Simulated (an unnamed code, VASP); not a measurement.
## NaHF2 in VASP and in the unnamed code

POSCAR

```
NaHF2
1.0
    1.6701559410      0.9642649821      4.5652365598
   -1.6701559410      0.9642649821      4.5652365598
    0.0000000000     -1.9285299642      4.5652365598
Na H F
1 1 2
Direct
    0.0000000000      0.0000000000      0.0000000000
    0.5000000000      0.5000000000      0.5000000000
    0.4174422483      0.4174422483      0.4174422483
    0.5825577517      0.5825577517      0.5825577517
```

The input INCAR.step1:

```
SYSTEM = NaHF2
  PREC = Accurate
  ENCUT = 520
  ISMEAR = 0
  SIGMA = 0.01
  LREAL = .FALSE.
  LASPH = .TRUE.
  NELM = 60
  NBANDS = 19
  GGA = PE
  ALGO = Normal
  EDIFF = 1E-4
  LWAVE = .TRUE.
  LCHARG = .FALSE.
```

File INCAR.step2:

```
SYSTEM = NaHF2
  PREC = Accurate
  ENCUT = 520
  EDIFF = 1E-7
  ISMEAR = 0
  SIGMA = 0.01
  LREAL = .FALSE.
  LASPH = .TRUE.
  NELM = 60
  ALGO = Normal
  ISIF = 2
  LWAVE = .FALSE.
  LCHARG = .FALSE.
  METAGGA = R2SCAN
  LMIXTAU = .TRUE.
  NBANDS = 19
  ISTART = 1
```

Contents of KPOINTS:

```
Automatic mesh
0
G
  8 8 8
  0 0 0
```

Input for the unnamed code:

```yaml
crystal:
  lattice:
    - [1.67015594099, 0.96426498212, 4.56523655977]
    - [-1.67015594099, 0.96426498212, 4.56523655977]
    - [0.0, -1.92852996424, 4.56523655978]
  atoms:
    - { symbol: Na, position: [0.0, 0.0, 0.0] }
    - { symbol: H, position: [0.5, 0.5, 0.5] }
    - { symbol: F, position: [0.4174422483, 0.4174422483, 0.4174422483] }
    - { symbol: F, position: [0.5825577517, 0.5825577517, 0.5825577517] }
kpoints:
  mp_grid: { grid: [8, 8, 8] }
scf:
  occupations: { method: fixed }
  convergence: { dr2_threshold: 1.0e-10 }
hamiltonian:
  xc: r2scan
  pseudopotentials: { kind: paw }
output:
  forces: true
  stress: true
  eigenstates:
    kpoints:
      - [0.0, 0.0, 0.0]
      - [0.5, 0.5, 0.5]
      - [-0.5, 0.0, 0.0]
      - [0.0, -0.5, 0.0]
      - [0.0, 0.0, -0.5]
      - [-0.5, 0.0, -0.5]
      - [-0.5, -0.5, 0.0]
      - [0.0, -0.5, -0.5]
  eigenvalues: true
```

Alike in both runs: task single point; functional r2SCAN; k mesh 8 × 8 × 8; no spin polarisation.

```csv
,VASP,unnamed code
version,VASP 6.6.1,unnamed code
potentials or method,"VASP PAW PBE potentials, release 64 (Na_pv, H, F)","PAW with the unnamed code's default frozen-core files, scalar-relativistic"
plane-wave cutoff (eV),520,500
occupations,"gaussian, width 0.01 eV",fixed
valence electrons in the cell,22,24
```

The unnamed code gave:

- gap on the k mesh at the Fermi level (eV): 8.01
- pressure (GPa): 2.0
- traceless stress, the component that is largest in VASP (GPa): 0.01
- rms of the force components (eV/Å): 0.001

Q: Estimate VASP's values.

A: gap on the k mesh at the Fermi level (eV): 8.01; pressure (GPa): 1.7; traceless stress, the component that is largest in VASP (GPa): 0.70; rms of the force components (eV/Å): 0.045.

VASP's potentials were made for PBE, not for r2SCAN. Atom by atom the forces differ by 0.044 eV/Å (rms over components). VASP's potentials hold 22 valence electrons a cell and the unnamed code's 24, so a difference there can come from the potentials and not from the codes.

Time and hardware:

|  | VASP | unnamed code |
| --- | --- | --- |
| wall time | not given | 3.8 s |
| run on | 1 core | 1 thread |
| processor | Intel Xeon 8481C | Intel Xeon 6975P-C (Granite Rapids) |
| launch command | `mpirun -np 1 vasp_std > vasp.out` | `dft run input.yaml --threads 1 --pin off --max-ram 3072MiB --backend cpu --events-out ev --progress --plain --runs-dir out` |

Each run was timed once on a host shared with other jobs, which can slow it. A time includes anything else that the run computed. The unnamed code was a development build.
